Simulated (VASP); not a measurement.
# HfO2 (Fm-3m) in VASP: a series of runs

HfO2 is run at these levels: LDA, PBE+D3(BJ), RPBE; tasks: single point, relaxation of cell and atoms.

Program: VASP 6.6.1. These are calculated values, not measurements. Logs are shortened: lines on timing, memory, paths and dates and some standing lists are left out, and cuts for length are marked.

### 1 The cell of the first run

Symmetry: Fm-3m, No. 225, cubic system. The conventional cell has a = 5.001 Å, b = 5.001 Å, c = 5.001 Å, α = 90.00°, β = 90.00°, γ = 90.00°. Within 2.9 Å of Hf (site symmetry m-3m) lie 8 O at 2.17 Å. Within 2.9 Å of O (site symmetry -43m) lie 4 Hf at 2.17 Å and 6 O at 2.50 Å.

### 2 Single point, LDA

Contents of INCAR:

```
SYSTEM = HfO2
  PREC = Accurate
  ENCUT = 600
  EDIFF = 1E-6
  ISMEAR = 0
  SIGMA = 0.01
  LREAL = .False.
  LASPH = .True.
  NELM = 120
  ALGO = Normal
  ISIF = 2
  LWAVE = .False.
  LCHARG = .False.
  GGA = CA
  NBANDS = 18
  GGA_COMPAT = .False.
```

Contents of KPOINTS:

```
regular mesh
0
Gamma
  6 6 6
  0 0 0
```

Contents of POSCAR:

```
HfO2
1.0
    0.0000000000      2.5004325190      2.5004325190
    2.5004325190      0.0000000000      2.5004325190
    2.5004325190      2.5004325190      0.0000000000
Hf O
1 2
Direct
    0.0000000000      0.0000000000      0.0000000000
    0.2500000000      0.2500000000      0.2500000000
    0.7500000000      0.7500000000      0.7500000000
```

Potentials or basis: VASP PAW LDA potentials, release 64 (Hf_pv, O).

The run is started by

```console
cat potpaw_LDA.64/Hf_pv/POTCAR potpaw_LDA.64/O/POTCAR > POTCAR
mpirun -np 1 vasp_std > vasp.out
```

OUTCAR:

```text
SYSTEM = HfO2
   PREC = Accurate
   ENCUT = 600
   EDIFF = 1E-6
   ISMEAR = 0
   LREAL = .False.
   LASPH = .True.
   NELM = 120
   ISIF = 2
   GGA = CA

 ion  position               nearest neighbor table
   1  0.000  0.000  0.000-   3 2.17   3 2.17   3 2.17   2 2.17   2 2.17   2 2.17   3 2.17   2 2.17

   2  0.250  0.250  0.250-   1 2.17   1 2.17   1 2.17   1 2.17
   3  0.750  0.750  0.750-   1 2.17   1 2.17   1 2.17   1 2.17

  LATTYP: Found a face centered cubic cell.
 ALAT       =     5.0008650380

  Lattice vectors:

 A1 = (   0.0000000000,   2.5004325190,   2.5004325190)
 A2 = (   2.5004325190,   0.0000000000,   2.5004325190)
 A3 = (   2.5004325190,   2.5004325190,   0.0000000000)

Analysis of symmetry for initial positions (statically):
=====================================================================
 Subroutine PRICEL returns:
 Original cell was already a primitive cell.

 Routine SETGRP: Setting up the symmetry group for a
 face centered cubic supercell.

 Subroutine GETGRP returns: Found 48 space group operations
 (whereof 48 operations were pure point group operations)
 out of a pool of 48 trial point group operations.

The static configuration has the point symmetry O_h .

Analysis of symmetry for dynamics (positions and initial velocities):
=====================================================================
 Subroutine PRICEL returns:
 Original cell was already a primitive cell.

 Routine SETGRP: Setting up the symmetry group for a
 face centered cubic supercell.

 Subroutine GETGRP returns: Found 48 space group operations
 (whereof 48 operations were pure point group operations)
 out of a pool of 48 trial point group operations.

The dynamic configuration has the point symmetry O_h .

 Subroutine INISYM returns: Found 48 space group operations
 (whereof 48 operations are pure point group operations),
 and found     1 'primitive' translations

----------------------------------------------------------------------------------------

                                     Primitive cell

  volume of cell :      31.2662

  direct lattice vectors                    reciprocal lattice vectors
     0.000000000  2.500432519  2.500432519    -0.199965404  0.199965404  0.199965404
     2.500432519  0.000000000  2.500432519     0.199965404 -0.199965404  0.199965404
     2.500432519  2.500432519  0.000000000     0.199965404  0.199965404 -0.199965404

  length of vectors
     3.536145580  3.536145580  3.536145580     0.346350240  0.346350240  0.346350240

  position of ions in fractional coordinates (direct lattice)
     0.000000000  0.000000000  0.000000000
     0.250000000  0.250000000  0.250000000
     0.750000000  0.750000000  0.750000000

  ion indices of the primitive-cell ions
   primitive index   ion index
                 1           1
                 2           2
                 3           3

----------------------------------------------------------------------------------------

 KPOINTS: regular mesh

Automatic generation of k-mesh.
 Grid dimensions read from file:
 generate k-points for:    6    6    6

 Generating k-lattice:

  Cartesian coordinates                     Fractional coordinates (reciprocal lattice)
    -0.033327567  0.033327567  0.033327567     0.166666667  0.000000000  0.000000000
     0.033327567 -0.033327567  0.033327567     0.000000000  0.166666667  0.000000000
     0.033327567  0.033327567 -0.033327567     0.000000000  0.000000000  0.166666667

  Length of vectors
     0.057725040  0.057725040  0.057725040

  Shift w.r.t. Gamma in fractional coordinates (k-lattice)
     0.000000000  0.000000000  0.000000000

 Subroutine IBZKPT returns following result:
 ===========================================

 Found     16 irreducible k-points:

 Following reciprocal coordinates:
            Coordinates               Weight
  0.000000  0.000000  0.000000      1.000000
  0.166667  0.000000  0.000000      8.000000
  0.333333  0.000000  0.000000      8.000000
  0.500000  0.000000  0.000000      4.000000
  0.166667  0.166667  0.000000      6.000000
  0.333333  0.166667  0.000000     24.000000
[... 8 lines left out ...]
 -0.333333  0.333333  0.166667     24.000000
 -0.333333  0.500000  0.166667     12.000000
   k-points           NKPTS =     16   k-points in BZ     NKDIM =     16   number of bands    NBANDS=     18
   number of dos      NEDOS =    301   number of ions     NIONS =      3
   total plane-waves  NPLWV =  21952
   dimension x,y,z NGX =    28 NGY =   28 NGZ =   28
   dimension x,y,z NGXF=    56 NGYF=   56 NGZF=   56
   ions per type =               1   2
   NGX,Y,Z   is equivalent  to a cutoff of  13.16, 13.16, 13.16 a.u.
   NGXF,Y,Z  is equivalent  to a cutoff of  26.33, 26.33, 26.33 a.u.
 SYSTEM =  HfO2
   PREC   = accura    normal or accurate (medium, high low for compatibility)
   ISTART =      0    job   : 0-new  1-cont  2-samecut
   ICHARG =      2    charge: 1-file 2-atom 10-const
   ISPIN  =      1    spin polarized calculation?
   LNONCOLLINEAR =      F non collinear calculations
   LSORBIT =      F    spin-orbit coupling
   LASPH  =      T    aspherical Exc in radial PAW
   ENCUT  =  600.0 eV  44.10 Ry    6.64 a.u.   7.06  7.06  7.06*2*pi/ulx,y,z
   NELM   =    120;   NELMIN=  2; NELMDL= -5     # of ELM steps
   EDIFF  = 0.1E-05   stopping-criterion for ELM
   LREAL  =      F    real-space projection
   EDIFFG = 0.1E-04   stopping-criterion for IOM
   NSW    =      0    number of steps for IOM
   IBRION =     -1    ionic relax: 0-MD 1-quasi-New 2-CG
   NFREE  =      0    steps in history (QN), initial steepest desc. (CG)
   ISIF   =      2    stress and relaxation
   ISYM   =      2    0-nonsym 1-usesym 2-fastsym
   POTIM  = 0.5000    time-step for ionic-motion
   TEBEG  =    0.0;   TEEND  =   0.0 temperature during run
   PSTRESS=    0.0 pullay stress
   NELECT =      22.0000    total number of electrons
   NUPDOWN=      -1.0000    fix difference up-down
   EMIN   =  10.00;   EMAX   =-10.00  energy-range for DOS
   EFERMI =   0.00;   METHOD = LEGACY
   ISMEAR =     0;   SIGMA  =   0.01  broadening in eV -4-tet -1-fermi 0-gaus
   EFERMI_NEDOS =   21; number of points for ismear=-14 and -15
   IALGO  =     38    algorithm
   IMIX   =      4    mixing-type and parameters
     AMIX     =   0.40;   BMIX     =  1.00
     AMIX_MAG =   1.60;   BMIX_MAG =  1.00
  volume/ion in A,a.u.               =      10.42        70.33
  Fermi-wavevector in a.u.,A,eV,Ry     =   1.456098  2.751626 28.847361  2.120221
  Thomas-Fermi vector in A             =   2.573056
   LORBIT       =      0    0 simple, 1 ext, 2 COOP (PROOUT), +10 PAW based schemes
   GGA     = CA    functional components
   LHFCALC =     F    Hartree Fock is set to
   AEXX    =    0.0000 exact exchange contribution
   IVDW    =     0    specifies the selected vdW correction
   LEPSILON=     F    determine dielectric tensor
   LRPA    =     F    only Hartree local field effects (RPA)
 non-spin polarized calculation
 Gauss-broadening in eV      SIGMA  =   0.01
  energy-cutoff  :      600.00
  volume of cell :       31.27
 maximum number of plane-waves:      1056
   NGX = 15   NGY = 15   NGZ = 15

 number of electron      22.0000000 magnetization

 Free energy of the ion-electron system (eV)
  ---------------------------------------------------
  ext. energy  EPLUGINS =         0.00000000
  ---------------------------------------------------
  free energy    TOTEN  =       -33.07408067 eV

  energy without entropy =      -33.07408067  energy(sigma->0) =      -33.07408067

 E-fermi :   4.4855     XC(G=0): -12.5290

 val. band max:        4.4185827723   @ k =   0.5000   0.5000   0.0000
 cond. band min:       8.1223264937   @ k =   0.5000   0.5000   0.0000
 fundamental gap:      3.7037437214
 Fermi energy:         4.4855130426

 k-point     1 :       0.0000    0.0000    0.0000
  band No.  band energies     occupation
      1     -24.8920      2.00000
      2     -24.8920      2.00000
      3     -24.8920      2.00000
      4     -14.3181      2.00000
      5     -10.9429      2.00000
      6      -1.2486      2.00000
[... 10 lines left out ...]
     17      15.3119      0.00000
     18      17.2760      0.00000

 k-point     2 :       0.1667    0.0000    0.0000
  band No.  band energies     occupation
      1     -25.0368      2.00000
      2     -24.9077      2.00000
      3     -24.9077      2.00000
      4     -13.9121      2.00000
      5     -11.2691      2.00000
      6      -0.9737      2.00000
[... 10 lines left out ...]
     17      14.8346      0.00000
     18      17.2539      0.00000

 k-point     3 :       0.3333    0.0000    0.0000
  band No.  band energies     occupation
      1     -25.3065      2.00000
      2     -24.9387      2.00000
      3     -24.9387      2.00000
      4     -13.1859      2.00000
      5     -11.6791      2.00000
      6      -0.4243      2.00000
[... 10 lines left out ...]
     17      14.2731      0.00000
     18      16.8633      0.00000

 k-point     4 :       0.5000    0.0000    0.0000
  band No.  band energies     occupation
      1     -25.4328      2.00000
      2     -24.9542      2.00000
      3     -24.9542      2.00000
      4     -12.9816      2.00000
      5     -11.6516      2.00000
      6      -0.1760      2.00000
[... 207 lines left out ...]
      4     -12.4709      2.00000
      5     -12.0640      2.00000
      6      -0.8384      2.00000
[... 10 lines left out ...]
     17      15.5315      0.00000
     18      17.2449      0.00000

 k-point    15 :      -0.3333    0.3333    0.1667
  band No.  band energies     occupation
      1     -25.3150      2.00000
      2     -25.1858      2.00000
      3     -25.0139      2.00000
      4     -12.3309      2.00000
      5     -11.9956      2.00000
      6      -0.8227      2.00000
[... 10 lines left out ...]
     17      16.2969      0.00000
     18      17.2387      0.00000

 k-point    16 :      -0.3333    0.5000    0.1667
  band No.  band energies     occupation
      1     -25.3620      2.00000
      2     -25.1545      2.00000
      3     -25.0489      2.00000
      4     -12.2572      2.00000
      5     -11.9586      2.00000
      6      -1.7729      2.00000
[... 10 lines left out ...]
     17      17.2436      0.00000
     18      17.6172      0.00000

------------------------ aborting loop because EDIFF is reached ----------------------------------------

  FORCE on cell =-STRESS in cart. coord.  units (eV):
  Direction    XX          YY          ZZ          XY          YZ          ZX
  --------------------------------------------------------------------------------------
  -------------------------------------------------------------------------------------
  Total       -0.6812664     -0.6812664     -0.6812664      0.0000000     -0.0000000      0.0000000
  in kB      -34.9101830    -34.9101830    -34.9101830      0.0000000     -0.0000000      0.0000000
  external PRESSURE =     -34.9101830 kB  Pullay stress =       0.0000000 kB

 VOLUME and BASIS-vectors are now :
 -----------------------------------------------------------------------------
  energy-cutoff  :      600.00
  volume of cell :       31.27
      direct lattice vectors                 reciprocal lattice vectors
     0.000000000  2.500432519  2.500432519    -0.199965404  0.199965404  0.199965404
     2.500432519  0.000000000  2.500432519     0.199965404 -0.199965404  0.199965404
     2.500432519  2.500432519  0.000000000     0.199965404  0.199965404 -0.199965404

 POSITION                                       TOTAL-FORCE (eV/Angst)
 -----------------------------------------------------------------------------------
      0.00000      0.00000      0.00000        -0.000000     -0.000000     -0.000000
      1.25022      1.25022      1.25022        -0.000000     -0.000000     -0.000000
      3.75065      3.75065      3.75065         0.000000      0.000000      0.000000
 -----------------------------------------------------------------------------------
    total drift:                                0.000000      0.000000      0.000000

  FREE ENERGIE OF THE ION-ELECTRON SYSTEM (eV)
  ---------------------------------------------------
  free  energy   TOTEN  =       -33.0740806660 eV

  energy  without entropy=      -33.0740806660  energy(sigma->0) =      -33.07408067
```

Wall time 6.5 s (1 thread of Intel Xeon 8481C, shared host); peak memory 0.15 GiB.

Results:

```
Free energy            : -33.0741 eV
Pressure               : -3.5 GPa
Band gap on the k mesh : 3.70 eV
```

Caveat: the cell stands under tension; spin-orbit coupling is left out, which moves the levels of the heavy elements. A hybrid or GW would open this gap; LDA tends to underestimate it.

### 3 Relaxation of cell and atoms, PBE+D3(BJ)

This run uses another cell than the first one, of 11.15 Å³/atom.

Contents of INCAR:

```
SYSTEM = HfO2
PREC = Accurate
ENCUT = 600
EDIFF = 1E-7
ISMEAR = 0
SIGMA = 0.01
LREAL = .False.
LASPH = .True.
NELM = 120
ALGO = Normal
ISIF = 3
LWAVE = .False.
LCHARG = .False.
GGA = PE
IVDW = 12
IBRION = 2
NSW = 80
EDIFFG = -0.005
GGA_COMPAT = .False.
NELMIN = 4
```

Contents of KPOINTS:

```
Automatic mesh
0
Gamma
  6 6 6
  0 0 0
```

Contents of POSCAR:

```
HfO2
1.0
    0.0000000000      2.5575000000      2.5575000000
    2.5575000000      0.0000000000      2.5575000000
    2.5575000000      2.5575000000      0.0000000000
Hf O
1 2
Direct
    0.0000000000      0.0000000000      0.0000000000
    0.2500000000      0.2500000000      0.2500000000
    0.7500000000      0.7500000000      0.7500000000
```

Potentials or basis: VASP PAW PBE potentials, release 64 (Hf_pv, O).

The run is started by

```console
cat potpaw_PBE.64/Hf_pv/POTCAR potpaw_PBE.64/O/POTCAR > POTCAR
mpirun -np 1 vasp_std > vasp.out
```

Run time: 30 s. Hardware: 1 thread of Intel Xeon 8481C, shared host; peak memory 0.19 GiB.

Results (log left out):

```
Free energy                           : -30.9801 eV
Relaxed volume                        : 10.70 Å³/atom
Relaxed cell                          : a = 3.568 Å, b = 3.568 Å, c = 3.568 Å, α = 60.00°, β = 60.00°, γ = 60.00°
Space group after relaxing (to 0.1 Å) : Fm-3m (No. 225)
Energy gained by relaxing             : 14.1 meV/atom
Ionic steps                           : 4
Pressure after relaxing               : 0.1 GPa
Band gap on the k mesh                : 3.84 eV
Dispersion energy per atom            : -0.243 eV
```

The path:
| step | energy change (eV) | largest force (eV/Å) | pressure (GPa) | volume (Å³) |
| --- | --- | --- | --- | --- |
| 1 | 0.0000 | 0.0000 | -9.76 | 33.46 |
| 2 | 0.0529 | 0.0000 | 17.48 | 30.27 |
| 3 | -0.0424 | 0.0000 | -0.14 | 32.13 |
| 4 | -0.0424 | 0.0000 | 0.05 | 32.11 |

Final structure:
```
Hf O
1.0
     0.00000    2.52267    2.52267
     2.52267    0.00000    2.52267
     2.52267    2.52267    0.00000
Hf O
1 2
Direct
  0.00000 0.00000 0.00000
  0.25000 0.25000 0.25000
  0.75000 0.75000 0.75000
```

Levels at points of the mesh, in eV from the valence-band top:
| k point | band 8 | band 9 | band 10 | band 11 | band 12 | band 13 | band 14 | band 15 |
| --- | --- | --- | --- | --- | --- | --- | --- | --- |
| (0.00, 0.00, 0.00) | -5.43 | -0.61 | -0.61 | -0.61 | 3.92 | 3.92 | 5.96 | 10.61 |
| (0.50, 0.00, 0.00) | -3.07 | -2.76 | -1.85 | -1.85 | 4.67 | 4.67 | 7.13 | 9.12 |
| (0.50, 0.50, 0.00) | -3.49 | -1.55 | -1.55 | 0.00 | 3.84 | 5.58 | 6.77 | 8.29 |

Caveat: spin-orbit coupling is left out, which moves the levels of the heavy elements. A hybrid or GW would open this gap; PBE tends to underestimate it.

### 4 Relaxation of cell and atoms, RPBE

This run uses another cell than the first one, of 11.15 Å³/atom.

Contents of INCAR:

```
PREC = Accurate
ENCUT = 600
EDIFF = 1E-7
ISMEAR = 0
SIGMA = 0.01
LREAL = False
LASPH = True
NELM = 120
ALGO = Normal
ISIF = 3
LWAVE = False
LCHARG = False
GGA = RP
IBRION = 2
NSW = 80
EDIFFG = -0.005
GGA_COMPAT = False
NELMIN = 4
```

Contents of KPOINTS:

```
Automatic mesh
0
Gamma
  6 6 6
```

POSCAR is that of step 3.

The run is started by

```console
cat potpaw_PBE.64/Hf_pv/POTCAR potpaw_PBE.64/O/POTCAR > POTCAR
mpirun -np 1 vasp_std > vasp.out
```

It took 37 s on 1 thread of Intel Xeon 8481C, shared host; peak memory 0.18 GiB.

Results (log left out):

```
Free energy                           : -28.9134 eV
Relaxed volume                        : 11.09 Å³/atom
Relaxed cell                          : a = 3.610 Å, b = 3.610 Å, c = 3.610 Å, α = 60.00°, β = 60.00°, γ = 60.00°
Space group after relaxing (to 0.1 Å) : Fm-3m (No. 225)
Energy gained by relaxing             : 0.3 meV/atom
Ionic steps                           : 3
Pressure after relaxing               : 0.0 GPa
Band gap on the k mesh                : 3.86 eV
```

The path:
```csv
step,energy change (eV),largest force (eV/Å),pressure (GPa),volume (Å³)
1,0.0000,0.0000,-1.36,33.46
2,0.0007,0.0000,1.90,33.00
3,-0.0008,0.0000,0.01,33.26
```

Final structure:
```yaml
crystal:
  lattice:
    - [0.00000, 2.55255, 2.55255]
    - [2.55255, 0.00000, 2.55255]
    - [2.55255, 2.55255, 0.00000]
  atoms:
    - { symbol: Hf, position: [0.00000, 0.00000, 0.00000] }
    - { symbol: O, position: [0.25000, 0.25000, 0.25000] }
    - { symbol: O, position: [0.75000, 0.75000, 0.75000] }
```

Levels at points of the mesh, in eV from the valence-band top:
```tsv
k point	band 7	band 8	band 9	band 10	band 11	band 12	band 13	band 14	band 15
(0.00, 0.00, 0.00)	-5.20	-5.20	-0.59	-0.59	-0.59	3.91	3.91	5.83	10.18
(0.50, 0.00, 0.00)	-4.18	-2.99	-2.66	-1.80	-1.80	4.61	4.61	6.80	9.21
(0.50, 0.50, 0.00)	-3.40	-3.40	-1.49	-1.49	0.00	3.86	5.46	6.46	7.99
```

Caveat: the PAW data sets were made with another functional, which shifts forces and pressure a little; spin-orbit coupling is left out, which moves the levels of the heavy elements. A k mesh can miss the band edges.

### 5 Overview

| task | level | potentials or basis | cell | gap on the mesh (eV) | pressure (GPa) | relaxed volume (Å³/atom) |
| --- | --- | --- | --- | --- | --- | --- |
| single point | LDA | VASP PAW LDA potentials, release 64 (Hf_pv, O) | a = 3.536 Å, angles 60.0°, 3 atoms | 3.70 | -3.5 | - |
| relaxation of cell and atoms | PBE+D3(BJ) | VASP PAW PBE potentials, release 64 (Hf_pv, O) | relaxed from a = 3.617 Å, angles 60.0°, 3 atoms | 3.84 | 0.1 | 10.70 |
| relaxation of cell and atoms | RPBE | VASP PAW PBE potentials, release 64 (Hf_pv, O) | relaxed from a = 3.617 Å, angles 60.0°, 3 atoms | 3.86 | 0.0 | 11.09 |

Alike in all rows: no spin polarisation; k mesh 6 × 6 × 6; cutoff (eV) 600; smearing gaussian 0.01 eV.

Caveats: spin-orbit coupling is left out, which moves the levels of the heavy elements; the cell stands under tension (at least some runs); the PAW data sets were made with another functional, which shifts forces and pressure a little (at least some runs).

Absolute energies hang on the potentials; compare differences alone.
